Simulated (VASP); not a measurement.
# NbN in VASP: further runs

The runs below take NbN through single point, with PBE.

All numbers are computed with VASP 6.6.1; they aren't measurements. Logs are shortened: lines on timing, memory, paths and dates and some standing lists are left out, and cuts for length are marked.

**1. The cell of the first run**

The cell holds a slab with vacuum, 42 atoms: a = 13.265 Å, b = 4.422 Å, c = 18.632 Å, α = 90.00°, β = 90.00°, γ = 90.00°.

**2. Single point, PBE**

INCAR reads:

```
SYSTEM = NbN
ALGO     = Normal         ! electronic algorithm
DIPOL    = 0.5 0.5 0.232
EDIFF    = 1E-7           ! SCF threshold, eV
ENCUT    = 520            ! plane-wave cutoff, eV
GGA      = PE             ! functional
IDIPOL   = 3            
ISIF     = 2              ! what is computed and relaxed
ISMEAR   = 0              ! smearing method
LASPH    = .True.         ! aspherical terms in the spheres
LCHARG   = .True.         ! write CHGCAR
LDIPOL   = .True.       
LELF     = .True.         ! ELF
LREAL    = Auto         
LUSENCCL = .False.      
LVACPOTAV= .True.       
LVHAR    = .True.       
LWAVE    = .False.        ! write WAVECAR
NBANDS   = 216            ! bands
NELM     = 100            ! most SCF steps
PREC     = Accurate       ! precision mode
SIGMA    = 0.1            ! smearing width, eV
```

KPOINTS reads:

```
k-points
0
Gamma
  3 8 1
  0 0 0
```

POSCAR reads:

```
NbN
1.0
   13.2646291947      0.0000000000      0.0000000000
    0.0000000000      4.4215430649      0.0000000000
    0.0000000000      0.0000000000     18.6323145973
Nb N
21 21
Direct
    0.1666666667      0.0000000000      0.0805052959
    0.1666666667      0.5000000000      0.1939846718
    0.0015045589      0.0000000000      0.1933942665
    0.0000000000      0.5000000000      0.0805052959
    0.5000000000      0.0000000000      0.0805052959
    0.4974115241      0.5000000000      0.1985217447
    0.3318287745      0.0000000000      0.1933942665
    0.3333333333      0.5000000000      0.0805052959
    0.8333333333      0.0000000000      0.0805052959
    0.8359218092      0.5000000000      0.1985217447
    0.6666666667      0.0000000000      0.1991586162
    0.6666666667      0.5000000000      0.0805052959
    0.1666666667      0.0000000000      0.3190941800
   -0.0212079998      0.5000000000      0.3226934504
    0.5074307308      0.0000000000      0.3104251314
    0.3545413331      0.5000000000      0.3226934504
    0.8259026025      0.0000000000      0.3104251314
    0.6666666667      0.5000000000      0.3080188731
    0.1666666667      0.5000000000      0.4255369891
    0.0159686550      0.0000000000      0.4263074971
    0.3173646783      0.0000000000      0.4263074971
    0.0000000000      0.0000000000      0.0805052959
    0.0009495756      0.5000000000      0.1998525352
    0.1666666667      0.0000000000      0.1997047352
    0.1666666667      0.5000000000      0.0805052959
    0.3333333333      0.0000000000      0.0805052959
    0.3323837578      0.5000000000      0.1998525352
    0.4987845875      0.0000000000      0.1954182484
    0.5000000000      0.5000000000      0.0805052959
    0.6666666667      0.0000000000      0.0805052959
    0.6666666667      0.5000000000      0.1947881728
    0.8345487458      0.0000000000      0.1954182484
    0.8333333333      0.5000000000      0.0805052959
   -0.0013466012      0.0000000000      0.3162016866
    0.1666666667      0.5000000000      0.3166689538
    0.3346799346      0.0000000000      0.3162016866
    0.5098909984      0.5000000000      0.3248678029
    0.6666666667      0.0000000000      0.3271545396
    0.8234423349      0.5000000000      0.3248678029
    0.0051617435      0.5000000000      0.4373142579
    0.1666666667      0.0000000000      0.4482886201
    0.3281715898      0.5000000000      0.4373142579
```

Potentials or basis: VASP PAW PBE potentials, release 64 (Nb_sv, N).

Launch:

```
cat potpaw_PBE.64/Nb_sv/POTCAR potpaw_PBE.64/N/POTCAR > POTCAR
mpirun -np 1 vasp_std > vasp.out
```

OUTCAR:

```text
SYSTEM = NbN
   EDIFF = 1E-7
   ENCUT = 520
   GGA = PE
   ISIF = 2
   ISMEAR = 0
   LASPH = .True.
   LREAL = Auto
   NELM = 100
   PREC = Accurate

 ion  position               nearest neighbor table
   1  0.167  0.000  0.081-  26 2.21  25 2.21  25 2.21  22 2.21  24 2.22   7 3.04   3 3.04
   2  0.167  0.500  0.194-  25 2.11  23 2.20  27 2.20  24 2.21  24 2.21  35 2.29
   3  0.002  0.000  0.193-  22 2.10  24 2.19  23 2.21  23 2.21  32 2.21  34 2.29   1 3.04
   4  0.000  0.500  0.081-  22 2.21  22 2.21  33 2.21  25 2.21  23 2.22
   5  0.500  0.000  0.081-  28 2.14  29 2.21  29 2.21  30 2.21  26 2.21
   6  0.497  0.500  0.199-  27 2.19  29 2.20  28 2.21  28 2.21  31 2.25  37 2.36  16 2.99  18 3.03
                            15 3.04  15 3.04
   7  0.332  0.000  0.193-  26 2.10  24 2.19  27 2.21  27 2.21  28 2.21  36 2.29   1 3.04
   8  0.333  0.500  0.081-  25 2.21  26 2.21  26 2.21  29 2.21  27 2.22
   9  0.833  0.000  0.081-  32 2.14  30 2.21  33 2.21  33 2.21  22 2.21
  10  0.836  0.500  0.199-  23 2.19  33 2.20  32 2.21  32 2.21  31 2.25  39 2.36  14 2.99  18 3.03
                            17 3.04  17 3.04
  11  0.667  0.000  0.199-  30 2.21  31 2.21  31 2.21  32 2.23  28 2.23  38 2.38  17 2.96  15 2.96
                            18 3.00  18 3.00
  12  0.667  0.500  0.081-  31 2.13  33 2.21  30 2.21  30 2.21  29 2.21
  13  0.167  0.000  0.319-  35 2.21  35 2.21  24 2.22  36 2.23  34 2.23  41 2.41  21 2.83  20 2.83
                            19 2.97  19 2.97
[... 23 lines left out ...]
  29  0.500  0.500  0.081-   6 2.20   5 2.21   5 2.21  12 2.21   8 2.21
  30  0.667  0.000  0.081-   9 2.21  12 2.21  12 2.21   5 2.21  11 2.21
  31  0.667  0.500  0.195-  18 2.11  12 2.13  11 2.21  11 2.21  10 2.25   6 2.25
  32  0.835  0.000  0.195-   9 2.14  17 2.15  10 2.21  10 2.21   3 2.21  11 2.23
  33  0.833  0.500  0.081-  10 2.20  12 2.21   9 2.21   9 2.21   4 2.21
  34  0.999  0.000  0.316-  20 2.06  13 2.23  14 2.23  14 2.23   3 2.29  17 2.29
  35  0.167  0.500  0.317-  19 2.03  13 2.21  13 2.21   2 2.29
  36  0.335  0.000  0.316-  21 2.06  13 2.23  16 2.23  16 2.23   7 2.29  15 2.29
  37  0.510  0.500  0.325-  16 2.06  18 2.10  15 2.23  15 2.23   6 2.36
  38  0.667  0.000  0.327-  17 2.14  15 2.14  18 2.24  18 2.24  11 2.38
  39  0.823  0.500  0.325-  14 2.06  18 2.10  17 2.23  17 2.23  10 2.36
  40  0.005  0.500  0.437-  19 2.15  14 2.16  20 2.22  20 2.22
  41  0.167  0.000  0.448-  21 2.04  20 2.04  19 2.25  19 2.25  13 2.41
  42  0.328  0.500  0.437-  19 2.15  16 2.16  21 2.22  21 2.22

  LATTYP: Found a simple orthorhombic cell.
 ALAT       =     4.4215430649
 B/A-ratio  =     3.0000000000
 C/A-ratio  =     4.2139846483

  Lattice vectors:

 A1 = (   0.0000000000,  -4.4215430649,   0.0000000000)
 A2 = (  13.2646291947,   0.0000000000,   0.0000000000)
 A3 = (   0.0000000000,   0.0000000000,  18.6323145973)

Analysis of symmetry for initial positions (statically):
=====================================================================
 Subroutine PRICEL returns:
[... 209 lines left out ...]
     AMIX     =   0.40;   BMIX     =  1.00
     AMIX_MAG =   1.60;   BMIX_MAG =  1.00
  volume/ion in A,a.u.               =      26.02       175.58
  Fermi-wavevector in a.u.,A,eV,Ry     =   1.149194  2.171663 17.968504  1.320648
  Thomas-Fermi vector in A             =   2.285865
   LORBIT       =      0    0 simple, 1 ext, 2 COOP (PROOUT), +10 PAW based schemes
   GGA     = PE    functional components
   LHFCALC =     F    Hartree Fock is set to
   AEXX    =    0.0000 exact exchange contribution
   IVDW    =     0    specifies the selected vdW correction
   LEPSILON=     F    determine dielectric tensor
   LRPA    =     F    only Hartree local field effects (RPA)
 non-spin polarized calculation
 Gauss-broadening in eV      SIGMA  =   0.10
  energy-cutoff  :      520.00
  volume of cell :     1092.79
 maximum number of plane-waves:     29504
 NGX is ok and might be reduce to    98

 dipolmoment           0.000000      0.000000      0.002840 electrons x Angstroem

 number of electron     378.0000013 magnetization

 dipolmoment           0.000000      0.000000     -0.013981 electrons x Angstroem

 Free energy of the ion-electron system (eV)
  ---------------------------------------------------
  ext. energy  EPLUGINS =         0.00000000
  ---------------------------------------------------
  free energy    TOTEN  =      -420.32342589 eV

  energy without entropy =     -420.19910646  energy(sigma->0) =     -420.26126618

 E-fermi :   3.6703     XC(G=0):  -6.6403

 val. band max:        3.6593734272   @ k =   0.0000   0.5000   0.0000
 cond. band min:       3.6731974025   @ k =   0.3333   0.5000   0.0000
 fundamental gap:      0.0138239754
 Fermi energy:         3.6702994284

 k-point     1 :       0.0000    0.0000    0.0000
  band No.  band energies     occupation
      1     -52.6765      2.00000
      2     -52.6097      2.00000
      3     -52.6070      2.00000
      4     -52.5847      2.00000
      5     -52.5315      2.00000
      6     -52.5127      2.00000
[... 2029 lines left out ...]
    200       4.6009      0.00000
    201       4.7400      0.00000
 [bands above 201 left out]

------------------------ aborting loop because EDIFF is reached ----------------------------------------

  FORCE on cell =-STRESS in cart. coord.  units (eV):
  Direction    XX          YY          ZZ          XY          YZ          ZX
  --------------------------------------------------------------------------------------
  -------------------------------------------------------------------------------------
  Total      -24.1499418    -51.1020830     -1.2780482      0.0000000      0.0000000      0.0000000
  in kB      -35.4071433    -74.9226972     -1.8737948      0.0000000      0.0000000      0.0000000
  external PRESSURE =     -37.4012118 kB  Pullay stress =       0.0000000 kB

 VOLUME and BASIS-vectors are now :
 -----------------------------------------------------------------------------
  energy-cutoff  :      520.00
  volume of cell :     1092.79
      direct lattice vectors                 reciprocal lattice vectors
    13.264629195  0.000000000  0.000000000     0.075388462  0.000000000  0.000000000
     0.000000000  4.421543065  0.000000000     0.000000000  0.226165387  0.000000000
     0.000000000  0.000000000 18.632314597     0.000000000  0.000000000  0.053670197

 POSITION                                       TOTAL-FORCE (eV/Angst)
 -----------------------------------------------------------------------------------
      2.21077      0.00000      1.50000         0.000000      0.000000      2.041821
      2.21077      2.21077      3.61438         0.000000      0.000000     -0.005904
      0.01996      0.00000      3.60338         0.001261      0.000000     -0.007846
      0.00000      2.21077      1.50000        -0.129768      0.000000      1.996205
      6.63231      0.00000      1.50000        -0.006118      0.000000      1.336070
      6.59798      2.21077      3.69892        -0.004508      0.000000     -0.008886
[... 34 lines left out ...]
      2.21077      0.00000      8.35265         0.000000      0.000000     -0.015570
      4.35307      2.21077      8.14818         0.004609      0.000000     -0.008543
 -----------------------------------------------------------------------------------
    total drift:                                0.000045      0.000000      0.006365

  FREE ENERGIE OF THE ION-ELECTRON SYSTEM (eV)
  ---------------------------------------------------
  free  energy   TOTEN  =      -420.3234258942 eV

  energy  without entropy=     -420.1991064625  energy(sigma->0) =     -420.26126618

 vacuum level on the upper side and lower side of the slab         6.986         7.020
```

Run time: 9 min. Hardware: 1 × NVIDIA H100 80GB with 1 thread of Intel Xeon Platinum 8481C at 2.70GHz (Sapphire Rapids), shared host; peak memory 2.6 GiB.

What came out:

```yaml
Free_energy: -420.3234 eV
Largest_force: 2.042 eV/Å
Band_gap_on_the_k_mesh: zero (bands 189 and 190 overlap by 0.95 eV)
```

Forces on the atoms (eV/Å):
```
Nb   0.000  0.000  2.042
Nb   0.000  0.000 -0.006
Nb   0.001  0.000 -0.008
Nb  -0.130  0.000  1.996
Nb  -0.006  0.000  1.336
Nb  -0.005  0.000 -0.009
Nb  -0.001  0.000 -0.008
Nb   0.130  0.000  1.996
Nb   0.006  0.000  1.336
Nb   0.005  0.000 -0.009
Nb   0.000  0.000 -0.017
Nb   0.000  0.000  1.081
Nb   0.000  0.000 -0.002
Nb  -0.019  0.000  0.011
Nb  -0.002  0.000 -0.012
Nb   0.019  0.000  0.011
Nb   0.002  0.000 -0.012
Nb   0.000  0.000 -0.002
Nb   0.000  0.000 -0.016
Nb   0.016  0.000 -0.006
Nb  -0.016  0.000 -0.006
N   -0.124  0.000 -1.959
N    0.000  0.000 -0.006
N    0.000  0.000 -0.004
N    0.000  0.000 -1.921
N    0.124  0.000 -1.959
N    0.000  0.000 -0.006
N    0.003  0.000 -0.003
N   -0.005  0.000 -1.307
N    0.000  0.000 -1.167
N    0.000  0.000  0.002
N   -0.003  0.000 -0.003
N    0.005  0.000 -1.307
N   -0.002  0.000  0.011
N    0.000  0.000  0.005
N    0.002  0.000  0.011
N   -0.004  0.000 -0.020
N    0.000  0.000 -0.014
N    0.004  0.000 -0.020
N   -0.005  0.000 -0.009
N    0.000  0.000 -0.016
N    0.005  0.000 -0.009
```

[end of part 1 of 2]
